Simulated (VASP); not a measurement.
# Mo (Fd-3m) in VASP: a series of runs, part 2 of 2

VASP 6.6.1. The steps go on from the part before.

**3. Electric field gradients, PBE (24.15 Å³/atom)**

This run uses another cell than the first one, of 24.15 Å³/atom.

Contents of INCAR:

```
ALGO = Normal
EDIFF = 1E-8
ENCUT = 520
GGA = PE
ISIF = 2
ISMEAR = -1
LASPH = T
LCHARG = F
LEFG = T
LREAL = F
LWAVE = F
NBANDS = 21
NELM = 60
PREC = Accurate
SIGMA = 0.05
```

Contents of KPOINTS:

```
k-points
0
Gamma
  11 11 11
```

Contents of POSCAR:

```
Mo
1.0
    0.0000000000      2.8906669747      2.8906669747
    2.8906669747      0.0000000000      2.8906669747
    2.8906669747      2.8906669747      0.0000000000
Mo
2
Direct
    0.0000000000      0.0000000000      0.0000000000
    0.2500000000      0.2500000000      0.2500000000
```

Potentials or basis: VASP PAW PBE potentials, release 64 (Mo_sv).

Started as:

```sh
$ cat potpaw_PBE.64/Mo_sv/POTCAR > POTCAR
$ mpirun -np 1 vasp_std > vasp.out
```

OUTCAR:

```text
EDIFF = 1E-8
   ENCUT = 520
   GGA = PE
   ISIF = 2
   ISMEAR = -1
   LASPH = T
   LREAL = F
   NELM = 60
   PREC = Accurate

 ion  position               nearest neighbor table
   1  0.000  0.000  0.000-   2 2.50   2 2.50   2 2.50   2 2.50
   2  0.250  0.250  0.250-   1 2.50   1 2.50   1 2.50   1 2.50

  LATTYP: Found a face centered cubic cell.
 ALAT       =     5.7813339494

  Lattice vectors:

 A1 = (   0.0000000000,   2.8906669747,   2.8906669747)
 A2 = (   2.8906669747,   0.0000000000,   2.8906669747)
 A3 = (   2.8906669747,   2.8906669747,   0.0000000000)

Analysis of symmetry for initial positions (statically):
=====================================================================
 Subroutine PRICEL returns:
 Original cell was already a primitive cell.

 Routine SETGRP: Setting up the symmetry group for a
 face centered cubic supercell.

 Subroutine GETGRP returns: Found 48 space group operations
 (whereof 24 operations were pure point group operations)
 out of a pool of 48 trial point group operations.

The static configuration has the point symmetry T_d .
 The point group associated with its full space group is O_h .

Analysis of symmetry for dynamics (positions and initial velocities):
=====================================================================
 Subroutine PRICEL returns:
 Original cell was already a primitive cell.

 Routine SETGRP: Setting up the symmetry group for a
 face centered cubic supercell.

 Subroutine GETGRP returns: Found 48 space group operations
 (whereof 24 operations were pure point group operations)
 out of a pool of 48 trial point group operations.

The dynamic configuration has the point symmetry T_d .
 The point group associated with its full space group is O_h .

 Subroutine INISYM returns: Found 48 space group operations
 (whereof 24 operations are pure point group operations),
 and found     1 'primitive' translations

----------------------------------------------------------------------------------------

                                     Primitive cell

  volume of cell :      48.3086

  direct lattice vectors                    reciprocal lattice vectors
     0.000000000  2.890666975  2.890666975    -0.172970461  0.172970461  0.172970461
     2.890666975  0.000000000  2.890666975     0.172970461 -0.172970461  0.172970461
     2.890666975  2.890666975  0.000000000     0.172970461  0.172970461 -0.172970461

  length of vectors
     4.088020440  4.088020440  4.088020440     0.299593627  0.299593627  0.299593627

  position of ions in fractional coordinates (direct lattice)
     0.000000000  0.000000000  0.000000000
     0.250000000  0.250000000  0.250000000

  ion indices of the primitive-cell ions
   primitive index   ion index
                 1           1
                 2           2

----------------------------------------------------------------------------------------

 KPOINTS: k-points

Automatic generation of k-mesh.
 Grid dimensions read from file:
[... 64 lines left out ...]
   NELM   =     60;   NELMIN=  2; NELMDL= -5     # of ELM steps
   EDIFF  = 0.1E-07   stopping-criterion for ELM
   LREAL  =      F    real-space projection
   EDIFFG = 0.1E-06   stopping-criterion for IOM
   NSW    =      0    number of steps for IOM
   IBRION =     -1    ionic relax: 0-MD 1-quasi-New 2-CG
   NFREE  =      0    steps in history (QN), initial steepest desc. (CG)
   ISIF   =      2    stress and relaxation
   ISYM   =      2    0-nonsym 1-usesym 2-fastsym
   POTIM  = 0.5000    time-step for ionic-motion
   TEBEG  =    0.0;   TEEND  =   0.0 temperature during run
   PSTRESS=    0.0 pullay stress
   NELECT =      28.0000    total number of electrons
   NUPDOWN=      -1.0000    fix difference up-down
   EMIN   =  10.00;   EMAX   =-10.00  energy-range for DOS
   EFERMI =   0.00;   METHOD = LEGACY
   ISMEAR =    -1;   SIGMA  =   0.05  broadening in eV -4-tet -1-fermi 0-gaus
   EFERMI_NEDOS =   21; number of points for ismear=-14 and -15
   IALGO  =     38    algorithm
   IMIX   =      4    mixing-type and parameters
     AMIX     =   0.40;   BMIX     =  1.00
     AMIX_MAG =   1.60;   BMIX_MAG =  1.00
  volume/ion in A,a.u.               =      24.15       163.00
  Fermi-wavevector in a.u.,A,eV,Ry     =   1.364959  2.579398 25.349174  1.863112
  Thomas-Fermi vector in A             =   2.491229
   LORBIT       =      0    0 simple, 1 ext, 2 COOP (PROOUT), +10 PAW based schemes
   GGA     = PE    functional components
   LHFCALC =     F    Hartree Fock is set to
   AEXX    =    0.0000 exact exchange contribution
   IVDW    =     0    specifies the selected vdW correction
   LEPSILON=     F    determine dielectric tensor
   LRPA    =     F    only Hartree local field effects (RPA)
 non-spin polarized calculation
  energy-cutoff  :      520.00
  volume of cell :       48.31
 maximum number of plane-waves:      1321
   NGX = 15   NGY = 15   NGZ = 15

 number of electron      28.0000003 magnetization

 Free energy of the ion-electron system (eV)
  ---------------------------------------------------
  ext. energy  EPLUGINS =         0.00000000
  ---------------------------------------------------
  free energy    TOTEN  =       -17.39638384 eV

  energy without entropy =      -17.37231615  energy(sigma->0) =      -17.38434999

 E-fermi :   6.3534     XC(G=0): -10.6118

 val. band max:        6.3447956192   @ k =  -0.1818   0.2727   0.0909
 cond. band min:       6.3560326906   @ k =  -0.2727   0.2727   0.0000
 fundamental gap:      0.0112370714
 Fermi energy:         6.3533631911

 k-point     1 :       0.0000    0.0000    0.0000
  band No.  band energies     occupation
      1     -54.0709      2.00000
      2     -53.4974      2.00000
      3     -28.4357      2.00000
      4     -28.4357      2.00000
      5     -28.4357      2.00000
      6     -27.4616      2.00000
[... 565 lines left out ...]
     20      14.5824      0.00000
     21      14.8038      0.00000

 [... further k-points ...]
[... 5 lines left out ...]
  --------------------------------------------------------------------------------------
  -------------------------------------------------------------------------------------
  Total       -1.3351108     -1.3351108     -1.3351108     -0.0000000      0.0000000      0.0000000
  in kB      -44.2796011    -44.2796011    -44.2796011     -0.0000000      0.0000000      0.0000000
  external PRESSURE =     -44.2796011 kB  Pullay stress =       0.0000000 kB

 VOLUME and BASIS-vectors are now :
 -----------------------------------------------------------------------------
  energy-cutoff  :      520.00
  volume of cell :       48.31
      direct lattice vectors                 reciprocal lattice vectors
     0.000000000  2.890666975  2.890666975    -0.172970461  0.172970461  0.172970461
     2.890666975  0.000000000  2.890666975     0.172970461 -0.172970461  0.172970461
     2.890666975  2.890666975  0.000000000     0.172970461  0.172970461 -0.172970461

 POSITION                                       TOTAL-FORCE (eV/Angst)
 -----------------------------------------------------------------------------------
      0.00000      0.00000      0.00000         0.000000      0.000000     -0.000000
      1.44533      1.44533      1.44533        -0.000000     -0.000000      0.000000
 -----------------------------------------------------------------------------------
    total drift:                                0.000000     -0.000000      0.000000

  FREE ENERGIE OF THE ION-ELECTRON SYSTEM (eV)
  ---------------------------------------------------
  free  energy   TOTEN  =       -17.3963838408 eV

  energy  without entropy=      -17.3723161491  energy(sigma->0) =      -17.38434999

 Electric field gradients (V/A^2)
---------------------------------------------------------------------
 ion       V_xx      V_yy      V_zz      V_xy      V_xz      V_yz
---------------------------------------------------------------------
   1      -0.000    -0.000    -0.000    -0.001    -0.001    -0.001
   2      -0.000    -0.000    -0.000    -0.001    -0.001    -0.001
---------------------------------------------------------------------

 Electric field gradients after diagonalization (V/A^2)
 (convention: |V_zz| > |V_xx| > |V_yy|)
----------------------------------------------------------------------
 ion       V_xx      V_yy      V_zz     asymmetry (V_yy - V_xx)/ V_zz
----------------------------------------------------------------------
   1       0.001     0.001    -0.001       0.000
   2       0.001     0.001    -0.001       0.000
----------------------------------------------------------------------

           NMR quadrupolar parameters

 Cq : quadrupolar parameter    Cq=e*Q*V_zz/h
 eta: asymmetry parameters     (V_yy - V_xx)/ V_zz
 Q  : nuclear electric quadrupole moment in mb (millibarn)
----------------------------------------------------------------------
 ion       Cq(MHz)       eta       Q (mb)
----------------------------------------------------------------------
   1      -0.000       0.000       1.000
   2      -0.000       0.000       1.000
----------------------------------------------------------------------
```

OSZICAR:

```text
N       E                     dE             d eps       ncg     rms          rms(c)
DAV:   1     0.274037934620E+03    0.27404E+03   -0.16437E+04  2360   0.131E+03
DAV:   2    -0.118563239747E+02   -0.28589E+03   -0.27807E+03  2719   0.407E+02
DAV:   3    -0.176383236610E+02   -0.57820E+01   -0.56227E+01  2885   0.572E+01
DAV:   4    -0.176860656496E+02   -0.47742E-01   -0.47671E-01  2552   0.514E+00
DAV:   5    -0.176864933534E+02   -0.42770E-03   -0.42766E-03  2761   0.499E-01    0.112E+01
DAV:   6    -0.174294182296E+02    0.25708E+00   -0.70634E-01  2507   0.667E+00    0.428E+00
DAV:   7    -0.174002262289E+02    0.29192E-01   -0.72852E-02  2799   0.240E+00    0.119E+00
DAV:   8    -0.173962725277E+02    0.39537E-02   -0.10844E-02  2442   0.746E-01    0.144E-01
DAV:   9    -0.173963520784E+02   -0.79551E-04   -0.14439E-04  2822   0.102E-01    0.500E-02
DAV:  10    -0.173963841220E+02   -0.32044E-04   -0.25075E-05  2537   0.428E-02    0.978E-03
DAV:  11    -0.173963838567E+02    0.26531E-06   -0.10008E-06  2899   0.658E-03    0.453E-03
DAV:  12    -0.173963838049E+02    0.51758E-07   -0.20711E-07  2572   0.437E-03    0.348E-04
DAV:  13    -0.173963838173E+02   -0.12397E-07   -0.72302E-09  2104   0.515E-04    0.115E-04
DAV:  14    -0.173963838431E+02   -0.25796E-07   -0.79013E-10  1391   0.247E-04    0.247E-05
DAV:  15    -0.173963838408E+02    0.23497E-08   -0.90024E-11  1311   0.744E-05
   1 F= -.17396384E+02 E0= -.17384350E+02  d E =-.240677E-01
```

stdout:

```text
POSCAR found type information on POSCAR Mo
 POSCAR found :  1 types and       2 ions
 scaLAPACK will be used
 LDA part: xc-table for (Slater+PW92), standard interpolation
 POSCAR, INCAR and KPOINTS ok, starting setup
 FFT: planning ... GRIDC
 FFT: planning ... GRID_SOFT
 FFT: planning ... GRID
 WAVECAR not read
 entering main loop
ion   1

ion   2
```

Wall time 82 s (1 thread of Intel Xeon 8259CL, shared host); peak memory 0.19 GiB.

What came out:

| Item | Value |
| --- | --- |
| Free energy | -17.3964 eV |
| Pressure | -4.4 GPa |
| Band gap on the k mesh | zero (bands 14 and 15 overlap by 0.47 eV) |
| Largest electric field gradient by atom | zero within the noise of the run |

Caveat: the cell stands under tension.

**4. Single point, PBE**

This run uses another cell than the first one, of 23.00 Å³/atom.

Contents of POSCAR:

```
Mo
1.0
    0.0000000000      2.8440351594      2.8440351594
    2.8440351594      0.0000000000      2.8440351594
    2.8440351594      2.8440351594      0.0000000000
Mo
2
Direct
    0.0000000000      0.0000000000      0.0000000000
    0.2500000000      0.2500000000      0.2500000000
```

Contents of INCAR.step1:

```
SYSTEM = Mo
ALGO = Normal ; EDIFF = 1E-7
ENCUT = 520 ; GGA = PE
ISIF = 2 ; ISMEAR = -1
LASPH = .TRUE. ; LCHARG = .TRUE.
LMAXMIX = 4 ; LREAL = .FALSE.
LWAVE = .FALSE. ; NBANDS = 21
NELM = 60 ; PREC = Accurate
SIGMA = 0.05
```

Contents of KPOINTS.step1:

```
k-points
0
G
  11 11 11
  0 0 0
```

Contents of INCAR.step2:

```
SYSTEM = Mo
ALGO = Normal ; EDIFF = 1E-7
ENCUT = 520 ; GGA = PE
ICHARG = 11 ; ISIF = 2
ISMEAR = -5 ; LASPH = .TRUE.
LCHARG = .FALSE. ; LMAXMIX = 4
LORBIT = 11 ; LREAL = .FALSE.
LWAVE = .FALSE. ; NBANDS = 21
NEDOS = 2001 ; NELM = 60
PREC = Accurate ; SIGMA = 0.05
```

Contents of KPOINTS.step2:

```
k-points
0
G
  17 17 17
  0 0 0
```

Started as:

```sh
$ cat potpaw_PBE.64/Mo_sv/POTCAR > POTCAR
$ cp INCAR.step1 INCAR
$ cp KPOINTS.step1 KPOINTS
$ mpirun -np 1 vasp_std > vasp.out
$ cp INCAR.step2 INCAR
$ cp KPOINTS.step2 KPOINTS
$ mpirun -np 1 vasp_std > vasp.out
```

Run time: 2.5 min. Hardware: 1 thread of Intel Xeon 8259CL, shared host; peak memory 0.25 GiB.

Results (log left out):

* Valence electrons inside the program's atomic spheres: Mo 12.75

Levels at points of the mesh, in eV from the Fermi level:
| k point | band 10 | band 11 | band 12 | band 13 | band 14 | band 15 | band 16 | band 17 | band 18 | band 19 |
| --- | --- | --- | --- | --- | --- | --- | --- | --- | --- | --- |
| (0.00, 0.00, 0.00) | -2.21 | -2.21 | -1.34 | -1.34 | -1.34 | 1.29 | 1.29 | 1.29 | 4.34 | 4.34 |

Caveat: tetrahedron occupations give inexact forces and stress in metals.

**5. Overview**

| task | cell | k mesh for the DOS | occupations for the DOS | gap on the mesh (eV) | pressure (GPa) |
| --- | --- | --- | --- | --- | --- |
| electric field gradients | a = 4.055 Å, angles 60.0°, 2 atoms | - | - | none | -2.2 |
| electric field gradients | a = 4.088 Å, angles 60.0°, 2 atoms | - | - | none | -4.4 |
| single point | a = 4.022 Å, angles 60.0°, 2 atoms | 17 × 17 × 17 | tetrahedron | - | - |

Alike in all rows: level PBE; potentials or basis VASP PAW PBE potentials, release 64 (Mo_sv); no spin polarisation; k mesh 11 × 11 × 11; cutoff (eV) 520; smearing fermi-dirac 0.05 eV.

Caveats: the cell stands under tension (at least some runs); tetrahedron occupations give inexact forces and stress in metals (at least some runs).

Total energies depend on the potentials used, so only differences within one code and one set of settings carry meaning.
